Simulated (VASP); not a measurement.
# H27C12N in VASP: notebook, part 3 of 3

VASP 6.6.1. The steps go on from the part before.

### 4 Single point, r2SCAN+D3(BJ)

The input, POSCAR:

```
H27C12N
1.0
    8.8378360000      0.0000000000      0.0000000000
    0.0000000000      8.8378360000      0.0000000000
    0.0000000000      0.0000000000      8.8378360000
N H C
1 27 12
Direct
    0.3381823333      0.0407339534      0.2778847673
    0.4300260833      0.0096969439      0.2130159464
    0.2458859839      0.0539611733      0.2042920914
    0.3871196524      0.1302015561      0.3327624545
   -0.0247685067      0.1345578261      0.8203139321
    0.1561241915      0.0809021575      0.8929448340
    0.1079562916      0.1374205179      0.5364774816
    0.2748184058      0.0612593400      0.6376900409
    0.7337429660      0.7749521489      0.1696116561
    0.6932013674      0.8589093529      0.3587529798
    0.4833649323      0.6481111439      0.1857694576
    0.4540138559      0.7469249260      0.3718896798
    0.1049351900      0.6334129758      0.7133194144
    0.0590642325      0.4591508600      0.6077279551
    0.1652667010      0.7664432786      0.4912062184
    0.1310954401      0.6102964572      0.3708260710
    0.5338637196      0.5900426303      0.6972295028
    0.4843267062      0.3804777550      0.7535894533
    0.7347839448      0.4945667695      0.5594016454
    0.6859597757      0.3026532739      0.6005429383
    0.8729399369      0.3147489951      0.0896712725
    1.0022136641      0.3036829378      0.2521092267
    0.8327038429      0.0638278420      0.0820676012
    0.9425610523      0.0103532132      0.2575969955
    0.5854826906      0.9023589032      0.9080277118
    0.6174248990      1.0587433394      0.7786408347
    0.7660698841      0.7539515329      0.7687854810
    0.8073016969      0.8989304622      0.6345218445
    0.0965507846      0.1106039985      0.7792292140
    0.1628792388      0.1071302975      0.6445808680
    0.6565294943      0.7964166794      0.2585135094
    0.5302089788      0.7208325658      0.2759951644
    0.1066550681      0.5769964503      0.6122652649
    0.1313330548      0.6500007468      0.4821542287
    0.5493878818      0.4664263967      0.6965732335
    0.6619606881      0.4180774570      0.6092441634
    0.9181206802      0.2433061668      0.1902275625
    0.8968485045      0.0985422223      0.1760838287
    0.6435738341      0.9421310828      0.8176322801
    0.7438811944      0.8635258676      0.7394909795
```

The input, INCAR.step1:

```
SYSTEM = H27C12N
  ALGO = Normal
  EDIFF = 1E-4
  ENCUT = 520
  GGA = PE
  ISMEAR = -1
  LASPH = .TRUE.
  LCHARG = .FALSE.
  LREAL = Auto
  LWAVE = .TRUE.
  NBANDS = 66
  NELM = 100
  PREC = Accurate
  SIGMA = 0.02
```

The input, INCAR.step2:

```
SYSTEM = H27C12N
  ALGO = Normal
  EDIFF = 1E-6
  ENCUT = 520
  ISIF = 2
  ISMEAR = -1
  ISTART = 1
  IVDW = 12
  LASPH = .TRUE.
  LCHARG = .FALSE.
  LMIXTAU = .TRUE.
  LREAL = Auto
  LWAVE = .FALSE.
  METAGGA = R2SCAN
  NBANDS = 66
  NELM = 100
  PREC = Accurate
  SIGMA = 0.02
  VDW_A1 = 0.49484001
  VDW_A2 = 5.73083694
  VDW_S6 = 1.0
  VDW_S8 = 0.78981345
```

The input, KPOINTS:

```
k-points
0
G
  1 1 1
  0 0 0
```

Potentials or basis: VASP PAW PBE potentials, release 64 (N, H, C).

Command:

```
$ cat potpaw_PBE.64/N/POTCAR potpaw_PBE.64/H/POTCAR potpaw_PBE.64/C/POTCAR > POTCAR
$ cp INCAR.step1 INCAR
$ mpirun -np 1 vasp_gam > vasp.out
$ cp INCAR.step2 INCAR
$ mpirun -np 1 vasp_gam > vasp.out
```

OUTCAR:

```text
SYSTEM = H27C12N
   EDIFF = 1E-6
   ENCUT = 520
   ISIF = 2
   ISMEAR = -1
   ISTART = 1
   IVDW = 12
   LASPH = .TRUE.
   LREAL = Auto
   METAGGA = R2SCAN
   NELM = 100
   PREC = Accurate
 IVDW          = 12

 ion  position               nearest neighbor table
   1  0.338  0.041  0.278-   4 1.02   2 1.03   3 1.05
   2  0.430  0.010  0.213-   1 1.03
   3  0.246  0.054  0.204-   1 1.05
   4  0.387  0.130  0.333-   1 1.02
   5  0.975  0.135  0.820-  29 1.15
   6  0.156  0.081  0.893-  29 1.16
   7  0.108  0.137  0.536-  30 1.10
[... 19 lines left out ...]
  27  0.766  0.754  0.769-  40 1.02
  28  0.807  0.899  0.635-  40 1.13
  29  0.097  0.111  0.779-   5 1.15   6 1.16  30 1.33
  30  0.163  0.107  0.645-   8 1.07   7 1.10  29 1.33
  31  0.657  0.796  0.259-   9 1.06  10 1.09  32 1.31
  32  0.530  0.721  0.276-  11 1.10  12 1.11  31 1.31
  33  0.107  0.577  0.612-  13 1.02  14 1.12  34 1.34
  34  0.131  0.650  0.482-  16 1.04  15 1.07  33 1.34
  35  0.549  0.466  0.697-  18 1.08  17 1.10  36 1.33
  36  0.662  0.418  0.609-  19 1.03  20 1.04  35 1.33
  37  0.918  0.243  0.190-  22 1.07  21 1.16  38 1.30
  38  0.897  0.099  0.176-  23 1.05  24 1.14  37 1.30
  39  0.644  0.942  0.818-  25 1.01  26 1.11  40 1.32
  40  0.744  0.864  0.739-  27 1.02  28 1.13  39 1.32

  LATTYP: Found a simple cubic cell.
 ALAT       =     8.8378360000

  Lattice vectors:

 A1 = (   8.8378360000,   0.0000000000,   0.0000000000)
 A2 = (   0.0000000000,   8.8378360000,   0.0000000000)
 A3 = (   0.0000000000,   0.0000000000,   8.8378360000)

Analysis of symmetry for initial positions (statically):
=====================================================================
 Subroutine PRICEL returns:
 Original cell was already a primitive cell.

 Routine SETGRP: Setting up the symmetry group for a
 simple cubic supercell.

 Subroutine GETGRP returns: Found  1 space group operations
 (whereof  1 operations were pure point group operations)
 out of a pool of 48 trial point group operations.
[... 190 lines left out ...]
  Thomas-Fermi vector in A             =   1.905022
   LORBIT       =      0    0 simple, 1 ext, 2 COOP (PROOUT), +10 PAW based schemes
   METAGGA = R2SCAN    functional components
   LHFCALC =     F    Hartree Fock is set to
   AEXX    =    0.0000 exact exchange contribution
   IVDW    =    12    specifies the selected vdW correction
   LEPSILON=     F    determine dielectric tensor
   LRPA    =     F    only Hartree local field effects (RPA)
 non-spin polarized calculation
  energy-cutoff  :      520.00
  volume of cell :      690.30
 maximum number of plane-waves:      9403
 NGX is ok and might be reduce to    70

 number of electron      80.0000000 magnetization

 Free energy of the ion-electron system (eV)
  ---------------------------------------------------
  ext. energy  EPLUGINS =         0.00000000
  ---------------------------------------------------
  free energy    TOTEN  =      -220.32322148 eV

  energy without entropy =     -220.32322148  energy(sigma->0) =     -220.32322148

 E-fermi :  -3.7730     XC(G=0):  -4.9315

 val. band max:       -4.3375515668   @ k =   0.0000   0.0000   0.0000
 cond. band min:       0.6601932881   @ k =   0.0000   0.0000   0.0000
 fundamental gap:      4.9977448549
 Fermi energy:        -3.7730034978

 k-point     1 :       0.0000    0.0000    0.0000
  band No.  band energies     occupation
      1     -20.0668      2.00000
      2     -18.3463      2.00000
      3     -18.2281      2.00000
      4     -18.0587      2.00000
      5     -17.9783      2.00000
      6     -17.8842      2.00000
[... 44 lines left out ...]
     51       2.7532      0.00000
     52       3.0582      0.00000
 [bands above 52 left out]

------------------------ aborting loop because EDIFF is reached ----------------------------------------

 Edisp (eV)   -0.55005

 E8    (eV) :    -0.0895

  FORCE on cell =-STRESS in cart. coord.  units (eV):
  Direction    XX          YY          ZZ          XY          YZ          ZX
  --------------------------------------------------------------------------------------
  -------------------------------------------------------------------------------------
  Total      -0.78866     6.05886    -4.22848     1.45363     2.94164    -2.49617
  in kB      -1.83048    14.06255    -9.81425     3.37387     6.82752    -5.79357
  external pressure =        0.81 kB  Pullay stress =        0.00 kB

 VOLUME and BASIS-vectors are now :
 -----------------------------------------------------------------------------
  energy-cutoff  :      520.00
  volume of cell :      690.30
      direct lattice vectors                 reciprocal lattice vectors
     8.837836000  0.000000000  0.000000000     0.113149871  0.000000000  0.000000000
     0.000000000  8.837836000  0.000000000     0.000000000  0.113149871  0.000000000
     0.000000000  0.000000000  8.837836000     0.000000000  0.000000000  0.113149871

 POSITION                                       TOTAL-FORCE (eV/Angst)
 -----------------------------------------------------------------------------------
      2.98880      0.36000      2.45590         0.698156     -0.661955     -0.910067
      3.80050      0.08570      1.88260        -0.743611     -0.413752      0.077978
      2.17310      0.47690      1.80550         1.275587      0.781426      1.181340
      3.42130      1.15070      2.94090        -1.357268      0.384905     -0.307314
      8.61894      1.18920      7.24980         1.423025      0.128259     -1.597263
      1.37980      0.71500      7.89170        -0.237898      0.185757     -2.080963
[... 32 lines left out ...]
      5.68780      8.32640      7.22610         1.247620      2.587811     -3.171116
      6.57430      7.63170      6.53550         0.310596      1.626976     -1.663680
 -----------------------------------------------------------------------------------
    total drift:                                0.004256      0.012952     -0.007651

  FREE ENERGIE OF THE ION-ELECTRON SYSTEM (eV)
  ---------------------------------------------------
  free  energy   TOTEN  =      -220.8732751130 eV

  energy  without entropy=     -220.8732751130  energy(sigma->0) =     -220.87327511
```

OUTCAR.step1:

```text
SYSTEM = H27C12N
   EDIFF = 1E-4
   ENCUT = 520
   GGA = PE
   ISMEAR = -1
   LASPH = .TRUE.
   LREAL = Auto
   NELM = 100
[... 368 lines left out ...]
      1.37980      0.71500      7.89170        -0.175228      0.154254     -1.873563
[... 32 lines left out ...]
      5.68780      8.32640      7.22610         1.132826      2.624429     -3.033345
      6.57430      7.63170      6.53550         0.409981      1.609854     -1.739646
 -----------------------------------------------------------------------------------
    total drift:                                0.003228      0.015173     -0.002439

  FREE ENERGIE OF THE ION-ELECTRON SYSTEM (eV)
  ---------------------------------------------------
  free  energy   TOTEN  =      -209.8371470838 eV

  energy  without entropy=     -209.8371470837  energy(sigma->0) =     -209.83714708
```

Wall time 4.5 min (1 thread of Intel Xeon Platinum 8559C (Emerald Rapids), shared host); peak memory 0.78 GiB.

Results:

```yaml
Free_energy: -220.8733 eV
Pressure: 0.1 GPa
Largest_force: 4.300 eV/Å
Band_gap_on_the_k_mesh: 5.00 eV
Dispersion_energy_per_atom: -0.014 eV
```

Forces in eV/Å, atoms in the order of the input:
```
N    0.698 -0.662 -0.910
H   -0.744 -0.414  0.078
H    1.276  0.781  1.181
H   -1.357  0.385 -0.307
H    1.423  0.128 -1.597
H   -0.238  0.186 -2.081
H    0.133 -0.190  0.648
H    0.599  0.131 -0.189
H    0.598  0.082 -0.796
H    0.233  0.345 -0.551
H    0.252  0.174  0.503
H    0.477 -0.416 -0.466
H    0.208  1.102  2.221
H    0.741  0.902  0.329
H    0.156  0.555 -0.088
H   -0.251 -1.042 -1.212
H   -0.549 -0.666  0.598
H   -0.634  0.446  0.327
H    1.247  1.260 -1.208
H    0.406 -1.526 -0.259
H    0.436 -0.796  1.681
H    0.105  0.054  1.124
H   -0.856 -0.875 -0.689
H   -0.453  0.972 -1.002
H   -1.391 -1.172  2.410
H    0.029 -0.609  0.457
H    0.617 -2.580  0.774
H   -0.805  0.147  1.189
C   -1.016 -0.256  3.290
C   -0.884 -0.017 -0.103
C    0.579 -0.024  1.672
C   -2.058 -0.267 -0.375
C   -1.336 -2.334 -3.356
C    0.458  0.868  2.110
C    0.761  0.371 -0.838
C   -1.242  0.103  1.366
C   -0.014  2.719 -2.989
C    0.838 -2.079  1.889
C    1.248  2.588 -3.171
C    0.311  1.627 -1.664
```

Caveat: the k points lie up to 0.71 Å⁻¹ apart; the atoms stand as in a frame of molecular dynamics; the PAW data sets were made with another functional, which shifts forces and pressure a little.

### 5 Single point, r2SCAN+D3(BJ)

The input, POSCAR:

```
H27C12N
1.0
    8.8378360000      0.0000000000      0.0000000000
    0.0000000000      8.8378360000      0.0000000000
    0.0000000000      0.0000000000      8.8378360000
N H C
1 27 12
Direct
    0.3463291240      0.0379165216      0.2755991399
    0.4273557464      0.0093688093      0.2031153328
    0.2611951613      0.0738302906      0.1940067682
    0.3716181201      0.1381107321      0.3196710145
   -0.0143926635      0.1428969716      0.7983515422
    0.1762648685      0.0903275417      0.8731549216
    0.0949780014      0.1431232714      0.5510172400
    0.2728156531      0.0581364035      0.6360606827
    0.7215001500      0.7665677435      0.1560563016
    0.6931108475      0.8689118015      0.3528805015
    0.4779676835      0.6570047238      0.1796706796
    0.4447129365      0.7420255366      0.3654853971
    0.1346936060      0.6326888166      0.7235707927
    0.0748260094      0.4533689016      0.6142680176
    0.1630942235      0.7667714133      0.4910251786
    0.1059195939      0.5875307032      0.3790294366
    0.5325851260      0.5907328446      0.6878606935
    0.4795178367      0.3806022198      0.7415955671
    0.7370808872      0.4926884817      0.5373826806
    0.6673466220      0.2890752895      0.5786936983
    0.8598598118      0.3241064894      0.1143605742
    1.0110280390      0.3100872204      0.2627566296
    0.8106961930      0.0645520012      0.0779828908
    0.9580173246      0.0327116276      0.2364040247
    0.5628300865      0.9035130319      0.9075751123
    0.6319420274      1.0612665815      0.7829971047
    0.7558298208      0.7438472495      0.7817637711
    0.8106961930      0.9235971340      0.6638050310
    0.0993229564      0.1047541502      0.7883604086
    0.1639881075      0.1107171484      0.6490389729
    0.6590414215      0.7953643856      0.2600749776
    0.5242799255      0.7260827198      0.2745694761
    0.1030455872      0.5746203030      0.6134759686
    0.1303033910      0.6473869848      0.4915230380
    0.5593790154      0.4638465796      0.6968334782
    0.6612365289      0.4119560490      0.6065738264
    0.9206439223      0.2507061683      0.1850792434
    0.8917454454      0.1012917642      0.1704942251
    0.6412090018      0.9429005019      0.8149845731
    0.7379747712      0.8620549193      0.7402377686
```

The input, INCAR.step1:

```
  ALGO = Normal
  EDIFF = 1E-4
  ENCUT = 520
  GGA = PE
  ISMEAR = -1
  LASPH = T
  LCHARG = F
  LREAL = Auto
  LWAVE = T
  NBANDS = 66
  NELM = 60
  PREC = Accurate
  SIGMA = 0.02
```

The input, INCAR.step2:

```
  ALGO = Normal
  EDIFF = 1E-7
  ENCUT = 520
  ISIF = 2
  ISMEAR = -1
  ISTART = 1
  IVDW = 12
  LASPH = T
  LCHARG = F
  LMIXTAU = T
  LREAL = Auto
  LWAVE = F
  METAGGA = R2SCAN
  NBANDS = 66
  NELM = 60
  PREC = Accurate
  SIGMA = 0.02
  VDW_A1 = 0.49484001
  VDW_A2 = 5.73083694
  VDW_S6 = 1.0
  VDW_S8 = 0.78981345
```

The input, KPOINTS:

```
k-points
0
Gamma
  1 1 1
```

Command:

```
$ cat potpaw_PBE.64/N/POTCAR potpaw_PBE.64/H/POTCAR potpaw_PBE.64/C/POTCAR > POTCAR
$ cp INCAR.step1 INCAR
$ mpirun -np 1 vasp_gam > vasp.out
$ cp INCAR.step2 INCAR
$ mpirun -np 1 vasp_gam > vasp.out
```

It took 5 min on 1 thread of Intel Xeon Platinum 8559C (Emerald Rapids), shared host; peak memory 0.78 GiB.

The run converged. Its results:

```yaml
Free_energy: -220.7438 eV
Pressure: -0.5 GPa
Largest_force: 4.350 eV/Å
Band_gap_on_the_k_mesh: 5.32 eV
Dispersion_energy_per_atom: -0.014 eV
```

Forces on the atoms (eV/Å):
```
N   -3.230  0.354 -1.929
H    1.256 -0.332 -0.275
H    1.118 -0.849  1.632
H    0.714  0.945  0.630
H   -0.583  0.174  0.698
H    0.995 -0.827  2.560
H    0.483 -0.253  0.103
H    0.557  0.401 -0.437
H    0.253  0.671  0.758
H    0.590 -0.035 -0.488
H    0.476  0.260  0.680
H    0.119  0.163  0.377
H   -0.726 -0.912 -0.913
H   -0.083  0.585  0.209
H    0.035 -0.342 -0.218
H    0.498  1.105  1.209
H    0.291 -1.753  0.924
H   -0.072  0.660  0.435
H   -0.966 -1.315  0.989
H    0.376  0.820  0.381
H   -0.613  1.186 -0.704
H   -1.666 -1.469 -1.177
H    0.960  0.058  1.399
H    0.919 -2.231  1.121
H    0.879  0.180 -0.947
H   -0.300  0.157  0.248
H    0.239  0.780 -1.066
H    0.300 -0.644 -0.430
C    0.215  1.168 -4.006
C   -1.656 -0.658  1.029
C   -1.410 -1.096 -0.010
C    0.074 -0.113 -1.329
C    0.612 -1.219  3.964
C   -0.345  0.823 -4.258
C   -2.591  2.041  0.353
C    2.933 -0.473 -3.095
C    1.369 -0.511  1.167
C   -0.916  2.965 -1.769
C   -2.331  1.436  1.465
C    1.227 -1.900  0.724
```

Stress tensor (GPa, compression positive):
```
 0.09 -1.78 -1.12
-1.78 -1.29 -0.55
-1.12 -0.55 -0.41
```

Levels at points of the mesh, in eV from the valence-band top:
```tsv
k point	band 37	band 38	band 39	band 40	band 41	band 42	band 43	band 44
(0.00, 0.00, 0.00)	-0.36	-0.28	-0.20	0.00	5.32	5.63	5.73	5.78
```

Caveat: the k points lie up to 0.71 Å⁻¹ apart; the atoms stand as in a frame of molecular dynamics; the PAW data sets were made with another functional, which shifts forces and pressure a little.

### 6 Overview

```tsv
cell	gap on the mesh (eV)	pressure (GPa)	largest force (eV/Å)
as given, atomic positions A	5.36	-0.2	0.09
as given, atomic positions B	4.60	-0.9	4.04
as given, atomic positions C	5.00	0.1	4.30
as given, atomic positions D	5.32	-0.5	4.35
```

Alike in all rows: task single point; level r2SCAN+D3(BJ); potentials or basis VASP PAW PBE potentials, release 64 (N, H, C); no spin polarisation; k mesh 1 × 1 × 1; cutoff (eV) 520; smearing fermi-dirac 0.02 eV.

Caveats: all runs use coarse meshes; the PAW data sets were made with another functional, which shifts forces and pressure a little; the atoms stand as in a frame of molecular dynamics (at least some runs).

Total energies depend on the potentials used, so only differences within one code and one set of settings carry meaning.
